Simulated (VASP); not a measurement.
Here is a VASP 6.6.1 calculation.

The input INCAR:

```
  ALGO = Normal
  EDIFF = 1E-6
  ENCUT = 600
  GGA = RP
  GGA_COMPAT = F
  ISIF = 2
  ISMEAR = 0
  LASPH = T
  LCHARG = F
  LREAL = F
  LWAVE = F
  NBANDS = 11
  NELM = 120
  PREC = Accurate
  SIGMA = 0.02
```

File KPOINTS:

```
k-points
0
Gamma
  8 8 8
```

File POSCAR:

```
MgO
1.0
    0.0000000000      2.1494104632      2.1494104632
    2.1494104632      0.0000000000      2.1494104632
    2.1494104632      2.1494104632      0.0000000000
Mg O
1 1
Direct
    0.0000000000      0.0000000000      0.0000000000
    0.5000000000      0.5000000000      0.5000000000
```

Potentials or basis: VASP PAW PBE potentials, release 64 (Mg, O).

Launch:

```bash
$ cat potpaw_PBE.64/Mg/POTCAR potpaw_PBE.64/O/POTCAR > POTCAR
$ mpirun -np 1 vasp_std > vasp.out
```

**Question.** Predict the band gap on the k mesh.

**Answer.** 4.26 eV.

**Question.** Predict the pressure.

**Answer.** -1.2 GPa.

Caveat: the PAW data sets were made with another functional, which shifts forces and pressure a little.

Timing: the RPBE single point behind this (2 atoms in its input) took 5.4 s on one MPI rank of Intel Xeon 8481C. The host was shared with other jobs.
